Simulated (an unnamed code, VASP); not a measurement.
# ZnS: VASP beside the unnamed code

```
CELL_PARAMETERS angstrom
3.80672 0.00000 0.00000
-1.90336 3.29672 0.00000
0.00000 0.00000 6.24574
ATOMIC_POSITIONS crystal
Zn 0.33333 0.66667 0.00539
Zn 0.66667 0.33333 0.50539
S 0.33333 0.66667 0.37961
S 0.66667 0.33333 0.87961
```

Alike in both runs: functional r2SCAN; k mesh 6 × 6 × 4; occupations gaussian, width 0.02 eV; no spin polarisation.

The unnamed code relaxed the structure, and its values are those at the end. VASP's run is a single point on that final structure, the one shown.

|  | VASP | unnamed code |
| --- | --- | --- |
| version | VASP 6.6.1 | unnamed code |
| potentials or method | VASP PAW PBE potentials, release 64 (Zn, S) | scalar-relativistic, plane waves, PAW |
| plane-wave cutoff (eV) | 520 | 500 |
| valence electrons in the cell | 36 | 36 |

|  | VASP | unnamed code | unnamed code less VASP |
| --- | --- | --- | --- |
| gap on the k mesh at the Fermi level (eV) | 2.79 | 2.78 | -0.010 |
| least direct gap on the mesh (eV) | 2.79 | 2.78 | -0.010 |
| pressure (GPa) | 0.0 | 0.0 | -0.04 |

VASP's potentials were made for PBE, not for r2SCAN. The functional is the same, so the differences come from potentials, cutoffs and numerics.

Run times:

- unnamed code: 40 s of wall time on 1 thread of an Intel Xeon at 2.7 GHz, started by `dft run input.yaml --threads 1 --pin off --max-ram 2560MiB --backend cpu --events-out ev --progress --plain --runs-dir out`.

Each run was timed once on a host shared with other jobs, which can slow it. The unnamed code's time covers its whole relaxation, of 5 steps. The unnamed code was a development build. These times show the scale of the cost.
